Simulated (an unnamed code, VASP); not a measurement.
## Ta2F: VASP beside the unnamed code

Contents of INCAR:

```
  ALGO = Normal
  EDIFF = 1E-6
  EDIFFG = -0.001
  ENCUT = 600
  GGA = PE
  IBRION = 2
  ISIF = 3
  ISMEAR = 0
  LASPH = True
  LCHARG = False
  LREAL = False
  LWAVE = False
  NELM = 100
  NSW = 80
  PREC = Accurate
  SIGMA = 0.1
```

The input KPOINTS:

```
k-points
0
Gamma
  12 12 4
```

Contents of POSCAR:

```
Ta2F
1.0
    2.9388658245      0.0000000000      0.0000000000
   -1.4694329122      2.5451324623      0.0000000000
    0.0000000000      0.0000000000     13.6824010573
Ta F
4 2
Direct
    0.0000000000      0.0000000000      0.2750174602
    0.0000000000      0.0000000000      0.7249825398
    0.3333333333      0.6666666667      0.0913541326
    0.6666666667      0.3333333333      0.9086458674
    0.6666666667      0.3333333333      0.3802603342
    0.3333333333      0.6666666667      0.6197396658
```

Input for the unnamed code:

```yaml
crystal:
  lattice:
    - [2.9388658245, 0.0, 0.0]
    - [-1.4694329122, 2.5451324623, 0.0]
    - [0.0, 0.0, 13.6824010573]
  atoms:
    - { symbol: Ta, position: [0.0, 0.0, 0.2750174602] }
    - { symbol: Ta, position: [0.0, 0.0, 0.7249825398] }
    - { symbol: Ta, position: [0.3333333333, 0.6666666667, 0.0913541326] }
    - { symbol: Ta, position: [0.6666666667, 0.3333333333, 0.9086458674] }
    - { symbol: F, position: [0.6666666667, 0.3333333333, 0.3802603342] }
    - { symbol: F, position: [0.3333333333, 0.6666666667, 0.6197396658] }
basis:
  ecutwfc: 420
kpoints:
  mp_grid: { grid: [12, 12, 4] }
hamiltonian:
  xc: pbe
scf:
  occupations: { method: gaussian, width: 0.1 }
output:
  forces: true
  stress: true
  eigenvalues: true
  write_density: true
  write_potential: true
  elf: true
  volumetric_format: npy
relax:
  adjacent_minimum: "off"
  f_tol: 0.001
  max_steps: 60
  cell: { stress_tol: 0.01 }
```

Alike in both runs: task relaxation of cell and atoms; functional PBE; k mesh 12 × 12 × 4; occupations gaussian, width 0.1 eV; no spin polarisation.

|  | VASP | unnamed code |
| --- | --- | --- |
| version | VASP 6.6.1 | unnamed code |
| potentials or method | VASP PAW PBE potentials, release 64 (Ta_pv, F) | scalar-relativistic, plane waves, PAW |
| plane-wave cutoff (eV) | 600 | 420 |
| valence electrons in the cell | 58 | 66 |

The unnamed code gave:

* gap on the k mesh at the Fermi level, each at its own relaxed structure (eV): none
* relaxed volume (Å³/atom): 17.06
* relaxed length of the cell vector where the two differ most in proportion (Å): 13.682

**Question.** What did VASP give for the same quantities?

**Answer.** gap on the k mesh at the Fermi level, each at its own relaxed structure (eV): none; relaxed volume (Å³/atom): 16.80; relaxed length of the cell vector where the two differ most in proportion (Å): 13.464.

A gap of «none» marks a metal or a gap that the smearing closes. VASP's potentials hold 58 valence electrons a cell and the unnamed code's 66, so a difference there can come from the potentials and not from the codes.

Neither program's run includes spin-orbit coupling.

How long it took:

|  | VASP | unnamed code |
| --- | --- | --- |
| wall time | not given | 6.3 s |
| run on | 1 core | 3 threads |
| processor | AMD EPYC 9R45 (Zen 5) | Intel Xeon 6975P-C (Granite Rapids) |
| launch command | `mpirun -np 1 vasp_std > vasp.out` | `dft run input.yaml --threads 3 --pin off --max-ram 7680MiB --backend cpu --events-out ev --progress --plain --runs-dir out` |

Each run was timed once on a host shared with other jobs, which can slow it. The unnamed code's time covers its whole relaxation, of 2 steps. The unnamed code was a development build. These times show the scale of the cost.
